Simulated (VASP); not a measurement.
Set up this calculation in VASP 6.6.1, as the native input.

* Task: single point
* Functional: r2SCAN
* Potentials or basis: VASP PAW PBE potentials, release 64 (Ru_pv)
* Cutoff: 550 eV
* k mesh: 16 × 10 × 10
* Occupations: gaussian, width 0.1 eV
* Spin: no spin polarisation
* Dipole correction: no
* Further INCAR settings: ALGO = Normal; EDIFF = 1e-06; NBANDS = 36

Crystal: Ru.

```
Ru
1.0
     1.35124    2.34042    0.00000
     0.00000    0.00000    4.26378
     4.05542   -2.34140    0.00000
Ru
4
Direct
  0.50000 0.75000 0.16698
  0.00000 0.75000 0.66698
  0.50000 0.25000 0.83302
  0.00000 0.25000 0.33302
```

These files were run (other wordings do the same):

POSCAR

```
Ru
1.0
    1.3512446492      2.3404243858      0.0000000000
    0.0000000000      0.0000000000      4.2637759568
    4.0554234128     -2.3413997992      0.0000000000
Ru
4
Direct
    0.5000000000      0.7500000000      0.1669814559
    0.0000000000      0.7500000000      0.6669814559
    0.5000000000      0.2500000000      0.8330185441
    0.0000000000      0.2500000000      0.3330185441
```

INCAR.step1

```
SYSTEM = Ru
  ALGO = Normal
  EDIFF = 1E-5
  ENCUT = 550
  GGA = PE
  GGA_COMPAT = .FALSE.
  ISMEAR = 0
  LASPH = .TRUE.
  LCHARG = .FALSE.
  LREAL = .FALSE.
  LWAVE = .TRUE.
  NBANDS = 36
  NELM = 120
  PREC = Accurate
  SIGMA = 0.1
```

INCAR.step2

```
SYSTEM = Ru
  ALGO = Normal
  EDIFF = 1E-6
  ENCUT = 550
  GGA_COMPAT = .FALSE.
  ISIF = 2
  ISMEAR = 0
  ISTART = 1
  LASPH = .TRUE.
  LCHARG = .TRUE.
  LELF = .TRUE.
  LMIXTAU = .TRUE.
  LREAL = .FALSE.
  LVHAR = .TRUE.
  LWAVE = .FALSE.
  METAGGA = R2SCAN
  NBANDS = 36
  NELM = 120
  PREC = Accurate
  SIGMA = 0.1
```

KPOINTS

```
k-points
0
G
  16 10 10
  0 0 0
```

Potentials or basis: VASP PAW PBE potentials, release 64 (Ru_pv).

Command:

```console
$ cat potpaw_PBE.64/Ru_pv/POTCAR > POTCAR
$ cp INCAR.step1 INCAR
$ mpirun -np 1 vasp_std > vasp.out
$ cp INCAR.step2 INCAR
$ mpirun -np 1 vasp_std > vasp.out
```

It gave:

| Item | Value |
| --- | --- |
| Pressure | 1.6 GPa |
| Band gap on the k mesh | zero (bands 28 and 29 overlap by 2.71 eV) |

Caveat: the PAW data sets were made with another functional, which shifts forces and pressure a little.

Wall time 35 min on 1 thread of Intel Xeon 8259CL (shared host), peak memory 0.54 GiB.
